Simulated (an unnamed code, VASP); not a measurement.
## CuAu: VASP beside the unnamed code

```
Cu Au
1.0
     2.80000    0.00000    0.00000
     0.00000    2.80000    0.00000
     0.00000    0.00000    3.67000
Cu Au
1 1
Direct
  0.50000 0.50000 0.50000
  0.00000 0.00000 0.00000
```

Alike in both runs: task single point; functional PBE; k mesh 6 × 6 × 6; occupations gaussian, width 0.1 eV; no spin polarisation.

|  | VASP | unnamed code |
| --- | --- | --- |
| version | VASP 6.6.1 | unnamed code |
| potentials or method | VASP PAW PBE potentials, release 64 (Cu, Au) | scalar-relativistic, plane waves, PAW |
| plane-wave cutoff (eV) | 520 | 420 |
| valence electrons in the cell | 22 | 38 |

|  | VASP | unnamed code | unnamed code less VASP |
| --- | --- | --- | --- |
| gap on the k mesh at the Fermi level (eV) | none | none | - |
| pressure (GPa) | 7.3 | 7.3 | +0.05 |
| traceless stress, the component that is largest in VASP (GPa) | -2.23 | -2.31 | -0.082 |

A gap of «none» marks a metal or a gap that the smearing closes. With one functional, cell and mesh, what is left measures potentials, basis and numerics. VASP's potentials hold 22 valence electrons a cell and the unnamed code's 38, so a difference there can come from the potentials and not from the codes.

The k mesh is coarse, so the values compare programs but aren't converged. Spin-orbit coupling is off throughout.

Cost of the runs:

|  | VASP | unnamed code |
| --- | --- | --- |
| wall time | not given | 1.6 s |
| run on | 1 core | 1 thread |
| processor | Intel Xeon 6975P-C (Granite Rapids) | Arm Neoverse V2 |
| launch command | `mpirun -np 1 vasp_std > vasp.out` | `dft run input.yaml --threads 1 --pin off --max-ram 2560MiB --backend cpu --events-out ev --progress --plain --runs-dir out` |

Each time is that of a single run on a host shared with other jobs, which can slow it. A run may also have computed things that aren't shown. The unnamed code was a development build. These times show the scale of the cost.
